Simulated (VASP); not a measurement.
# Al7InAs8 (F-43m) in VASP: single point with PBEsol

Aim: the single point of Al7InAs8 with PBEsol.

Everything below comes from runs of VASP 6.6.1. Logs are shortened: lines on timing, memory, paths and dates and some standing lists are left out, and cuts for length are marked.

## Step 1: The cell of the first run

Symmetry: F-43m, No. 216, cubic system. Conventional cell: a = 11.448 Å, b = 11.448 Å, c = 11.448 Å, α = 90.00°, β = 90.00°, γ = 90.00°. Within 3.4 Å of In (site symmetry -43m) lie 4 As at 2.58 Å. Al (site symmetry 2mm) has 4 As at 2.45 to 2.48 Å within 3.2 Å. Within 3.3 Å of Al (site symmetry -43m) lie 4 As at 2.48 Å. As (site symmetry 3m) has 3 Al at 2.45 Å and 1 In at 2.58 Å within 3.2 Å. Within 3.3 Å of As (site symmetry 3m) lie 4 Al at 2.48 Å.

## Step 2: Single point, PBEsol, non-collinear spin, zero start, spin-orbit coupling

INCAR reads:

```
SYSTEM = Al7InAs8
PREC     = Accurate       ! precision mode
ENCUT    = 520            ! plane-wave cutoff, eV
EDIFF    = 1E-6           ! SCF threshold, eV
ISMEAR   = 0              ! smearing method
SIGMA    = 0.02           ! smearing width, eV
LREAL    = Auto         
LASPH    = .TRUE.         ! aspherical terms in the spheres
NELM     = 150            ! most SCF steps
ALGO     = Normal         ! electronic algorithm
ISIF     = 2              ! what is computed and relaxed
LWAVE    = .FALSE.        ! write WAVECAR
LCHARG   = .TRUE.         ! write CHGCAR
LNONCOLLINEAR= .TRUE.         ! non-collinear magnetism
MAGMOM   = 0 0 0 0 0 0 0 0 0 0 0 0 0 0 0 0 0 0 0 0 0 0 0 0 0 0 0 0 0 0 0 0 0 0 0 0 0 0 0 0 0 0 0 0 0 0 0 0 ! initial moments
LORBIT   = 11             ! projections on sites
LSORBIT  = .TRUE.         ! spin-orbit coupling
GGA_COMPAT= .FALSE.      
LORBMOM  = .TRUE.       
GGA      = PS             ! functional
LVHAR    = .TRUE.       
NBANDS   = 100            ! bands
```

KPOINTS reads:

```
regular mesh
0
G
  4 4 4
  0 0 0
```

POSCAR reads:

```
Al7InAs8
1.0
    5.7238382079     -5.7238382079      0.0000000000
    5.7238382079      0.0000000000      5.7238382079
    0.0000000000     -5.7238382079      5.7238382079
In Al As
1 7 8
Direct
    0.5000000000      0.0000000000      0.0000000000
    0.5004298045      0.0004298045      0.4995701955
    0.5004298045      0.4995701955      0.0004298045
    0.5004298045      0.4995701955      0.4995701955
   -0.0004298045      0.0004298045      0.0004298045
   -0.0004298045      0.0004298045      0.4995701955
   -0.0004298045      0.4995701955      0.0004298045
    0.0000000000      0.5000000000      0.5000000000
    0.3697064445      0.3908806665      0.8697064445
    0.3749564739      0.3750145087      0.3750145087
    0.3697064445      0.8697064445      0.8697064445
    0.3697064445      0.8697064445      0.3908806665
    0.8750145087      0.3750145087      0.8749564739
    0.8750145087      0.3750145087      0.3750145087
    0.8908806665      0.8697064445      0.8697064445
    0.8750145087      0.8749564739      0.3750145087
```

Potentials or basis: VASP PAW PBE potentials, release 64 (In_d, Al, As).

Launch:

```
$ cat potpaw_PBE.64/In_d/POTCAR potpaw_PBE.64/Al/POTCAR potpaw_PBE.64/As/POTCAR > POTCAR
$ mpirun -np 1 vasp_ncl > vasp.out
```

OUTCAR:

```text
SYSTEM = Al7InAs8
   PREC = Accurate
   ENCUT = 520
   EDIFF = 1E-6
   ISMEAR = 0
   LREAL = Auto
   LASPH = .TRUE.
   NELM = 150
   ISIF = 2
   LNONCOLLINEAR = .TRUE.
   LORBIT = 11
   LSORBIT = .TRUE.
   GGA = PS

 ion  position               nearest neighbor table
   1  0.500  0.000  0.000-   9 2.58  12 2.58  15 2.58  11 2.58
   2  0.500  0.000  0.500-  11 2.45  12 2.45  10 2.48  16 2.48
   3  0.500  0.500  0.000-  11 2.45   9 2.45  10 2.48  13 2.48
   4  0.500  0.500  0.500-   9 2.45  12 2.45  14 2.48  10 2.48
   5  1.000  0.000  0.000-  11 2.45  15 2.45  13 2.48  16 2.48
   6  1.000  0.000  0.500-  12 2.45  15 2.45  14 2.48  16 2.48
[... 8 lines left out ...]
  15  0.891  0.870  0.870-   6 2.45   7 2.45   5 2.45   1 2.58
  16  0.875  0.875  0.375-   2 2.48   5 2.48   6 2.48   8 2.48

  LATTYP: Found a face centered cubic cell.
 ALAT       =    11.4476764158

  Lattice vectors:

 A1 = (   5.7238382079,  -5.7238382079,   0.0000000000)
 A2 = (   5.7238382079,   0.0000000000,   5.7238382079)
 A3 = (   0.0000000000,  -5.7238382079,   5.7238382079)

Analysis of symmetry for initial positions (statically):
=====================================================================
 Subroutine PRICEL returns:
 Original cell was already a primitive cell.

 Routine SETGRP: Setting up the symmetry group for a
 face centered cubic supercell.

 Subroutine GETGRP returns: Found 24 space group operations
 (whereof  4 operations were pure point group operations)
 out of a pool of 48 trial point group operations.

The static configuration has the point symmetry C_2v.
 The point group associated with its full space group is T_d .

Analysis of symmetry for dynamics (positions and initial velocities):
=====================================================================
 Subroutine PRICEL returns:
 Original cell was already a primitive cell.

 Routine SETGRP: Setting up the symmetry group for a
 face centered cubic supercell.

 Subroutine GETGRP returns: Found 24 space group operations
 (whereof  4 operations were pure point group operations)
 out of a pool of 48 trial point group operations.

The dynamic configuration has the point symmetry C_2v.
 The point group associated with its full space group is T_d .

Analysis of structural, dynamic, and magnetic symmetry:
=====================================================================
 Subroutine PRICEL returns:
 Original cell was already a primitive cell.

 Routine SETGRP: Setting up the symmetry group for a
 face centered cubic supercell.

 Subroutine GETGRP returns: Found 24 space group operations
 (whereof  4 operations were pure point group operations)
 out of a pool of 48 trial point group operations.

[... 1137 lines left out ...]
  2        -0.000   0.000  -0.000
  3         0.000   0.000   0.000
  4        -0.000   0.000  -0.000
  5         0.000   0.000   0.000
  6        -0.000   0.000  -0.000
[... 8 lines left out ...]
 15         0.000  -0.000   0.000
 16         0.000  -0.000   0.000
 ----------------------------------------
            0.000  -0.000   0.000

 orbital moment (z)

 # of ion     p       d       tot
 ----------------------------------------
  1         0.000   0.000   0.000
  2        -0.000   0.000  -0.000
  3         0.000   0.000   0.000
  4         0.000   0.000   0.000
  5        -0.000   0.000  -0.000
  6        -0.000   0.000  -0.000
[... 8 lines left out ...]
 15         0.000   0.000   0.000
 16         0.000  -0.000  -0.000
 ----------------------------------------
            0.000   0.000   0.000

 Spin-Orbit-Coupling matrix elements

 Ion:    1  E_soc:     -0.0751463
 l=   1
     0.0000000    -0.0059963    -0.0059963
    -0.0059963     0.0000000    -0.0059963
    -0.0059963    -0.0059963     0.0000000
 l=   2
     0.0000000    -0.0013472     0.0000000    -0.0013472    -0.0051809
    -0.0013472     0.0000000    -0.0038857    -0.0013472    -0.0012952
     0.0000000    -0.0038857     0.0000000    -0.0038857     0.0000000
    -0.0013472    -0.0013472    -0.0038857     0.0000000    -0.0012952
    -0.0051809    -0.0012952     0.0000000    -0.0012952     0.0000000
 l=   3
     0.0000000     0.0000000     0.0000000     0.0000000     0.0000000     0.0000000     0.0000000
     0.0000000     0.0000000     0.0000000     0.0000000     0.0000000     0.0000000     0.0000000
     0.0000000     0.0000000     0.0000000     0.0000000     0.0000000     0.0000000     0.0000000
     0.0000000     0.0000000     0.0000000     0.0000000     0.0000000     0.0000000     0.0000000
[... 289 lines left out ...]
 l=   2
     0.0000000    -0.0000038     0.0000000    -0.0000038    -0.0000041
    -0.0000038     0.0000000    -0.0000031    -0.0000038    -0.0000010
     0.0000000    -0.0000031     0.0000000    -0.0000031     0.0000000
    -0.0000038    -0.0000038    -0.0000031     0.0000000    -0.0000010
    -0.0000041    -0.0000010     0.0000000    -0.0000010     0.0000000
 l=   3
     0.0000000     0.0000000     0.0000000     0.0000000     0.0000000     0.0000000     0.0000000
     0.0000000     0.0000000     0.0000000     0.0000000     0.0000000     0.0000000     0.0000000
     0.0000000     0.0000000     0.0000000     0.0000000     0.0000000     0.0000000     0.0000000
     0.0000000     0.0000000     0.0000000     0.0000000     0.0000000     0.0000000     0.0000000
     0.0000000     0.0000000     0.0000000     0.0000000     0.0000000     0.0000000     0.0000000
     0.0000000     0.0000000     0.0000000     0.0000000     0.0000000     0.0000000     0.0000000
     0.0000000     0.0000000     0.0000000     0.0000000     0.0000000     0.0000000     0.0000000

 total charge

# of ion       s       p       d       tot
------------------------------------------
    1        0.846   0.794   9.893  11.533
    2        0.403   0.362   0.000   0.764
    3        0.403   0.362   0.000   0.764
    4        0.403   0.362   0.000   0.764
    5        0.403   0.362   0.000   0.764
    6        0.403   0.362   0.000   0.764
[... 8 lines left out ...]
   15        1.202   1.662   0.025   2.889
   16        1.198   1.658   0.023   2.879
--------------------------------------------------
tot         13.263  16.602  10.084  39.949

 magnetization (x)

# of ion       s       p       d       tot
------------------------------------------
    1        0.000  -0.000  -0.000   0.000
    2       -0.000  -0.000   0.000  -0.000
    3       -0.000   0.000   0.000  -0.000
    4        0.000   0.000   0.000   0.000
    5       -0.000  -0.000   0.000  -0.000
    6        0.000   0.000   0.000   0.000
[... 8 lines left out ...]
   15        0.000   0.000   0.000   0.000
   16       -0.000  -0.000  -0.000  -0.000
--------------------------------------------------
tot          0.000  -0.000  -0.000   0.000

 magnetization (y)

# of ion       s       p       d       tot
------------------------------------------
    1        0.000   0.000   0.000   0.000
    2        0.000   0.000   0.000   0.000
    3       -0.000  -0.000   0.000  -0.000
    4        0.000   0.000   0.000   0.000
    5        0.000   0.000   0.000   0.000
    6        0.000   0.000   0.000   0.000
[... 8 lines left out ...]
   15        0.000  -0.000   0.000  -0.000
   16        0.000   0.000   0.000   0.000
--------------------------------------------------
tot          0.000  -0.000   0.000   0.000

 magnetization (z)

# of ion       s       p       d       tot
------------------------------------------
    1        0.000  -0.000   0.000  -0.000
    2       -0.000   0.000   0.000   0.000
    3        0.000  -0.000   0.000   0.000
    4        0.000  -0.000   0.000   0.000
    5        0.000   0.000   0.000   0.000
    6        0.000  -0.000   0.000   0.000
[... 8 lines left out ...]
   15       -0.000  -0.000   0.000  -0.000
   16       -0.000   0.000  -0.000   0.000
--------------------------------------------------
tot          0.000  -0.000   0.000  -0.000
```

OSZICAR:

```text
N       E                     dE             d eps       ncg     rms          rms(c)
DAV:   1     0.372006600559E+03    0.37201E+03   -0.27972E+04  2000   0.126E+03
DAV:   2    -0.249326227604E+02   -0.39694E+03   -0.36926E+03  2256   0.248E+02
DAV:   3    -0.786208958096E+02   -0.53688E+02   -0.52788E+02  2620   0.103E+02
DAV:   4    -0.810313224245E+02   -0.24104E+01   -0.23952E+01  2416   0.238E+01
DAV:   5    -0.811619424339E+02   -0.13062E+00   -0.13053E+00  2992   0.592E+00    0.100E+01
DAV:   6    -0.793094440572E+02    0.18525E+01   -0.28764E+00  2832   0.113E+01    0.570E+00
DAV:   7    -0.789703807048E+02    0.33906E+00   -0.17257E+00  2824   0.447E+00    0.189E+00
DAV:   8    -0.789530626123E+02    0.17318E-01   -0.10083E-01  2696   0.190E+00    0.123E+00
DAV:   9    -0.789526022369E+02    0.46038E-03   -0.11439E-02  2520   0.402E-01    0.588E-01
DAV:  10    -0.789532872353E+02   -0.68500E-03   -0.20996E-03  2976   0.371E-01    0.195E-01
DAV:  11    -0.789533830560E+02   -0.95821E-04   -0.75245E-04  2912   0.191E-01    0.684E-02
DAV:  12    -0.789534220656E+02   -0.39010E-04   -0.11331E-04  2584   0.581E-02    0.354E-02
DAV:  13    -0.789534225489E+02   -0.48335E-06   -0.65733E-06  2472   0.119E-02
   1 F= -.78953423E+02 E0= -.78953423E+02  d E =-.562718E-12  mag=     0.0000     0.0000    -0.0000
```

Wall time 23 min (1 thread of Intel Xeon 6975P-C (Granite Rapids), shared host); peak memory 1.5 GiB.

Results:

| Quantity | Value |
| --- | --- |
| Free energy | -78.9534 eV |
| Pressure | 0.2 GPa |
| Largest force | 0.012 eV/Å |
| Net moment | 0.00 μB per cell |
| Valence electrons inside the program's atomic spheres | In 11.53; Al 0.76; As 2.89, 2.88 (each value once) |

Forces on the atoms (eV/Å):
```
In   0.000  0.000  0.000
Al   0.001  0.000  0.000
Al   0.000 -0.001  0.000
Al   0.000  0.000 -0.001
Al   0.000  0.000  0.001
Al   0.000  0.001  0.000
Al  -0.001  0.000  0.000
Al   0.000  0.000  0.000
As  -0.007 -0.007 -0.007
As   0.001 -0.001 -0.001
As   0.007 -0.007  0.007
As   0.007  0.007 -0.007
As  -0.001 -0.001  0.001
As  -0.001  0.001 -0.001
As  -0.007  0.007  0.007
As   0.001  0.001  0.001
```

Moments on the atoms (μB; x, y, z):
```
In  0.00 0.00 0.00
Al  0.00 0.00 0.00
Al  0.00 0.00 0.00
Al  0.00 0.00 0.00
Al  0.00 0.00 0.00
Al  0.00 0.00 0.00
Al  0.00 0.00 0.00
Al  0.00 0.00 0.00
As  0.00 0.00 0.00
As  0.00 0.00 0.00
As  0.00 0.00 0.00
As  0.00 0.00 0.00
As  0.00 0.00 0.00
As  0.00 0.00 0.00
As  0.00 0.00 0.00
As  0.00 0.00 0.00
```

Caveat: the PAW data sets were made with another functional, which shifts forces and pressure a little.
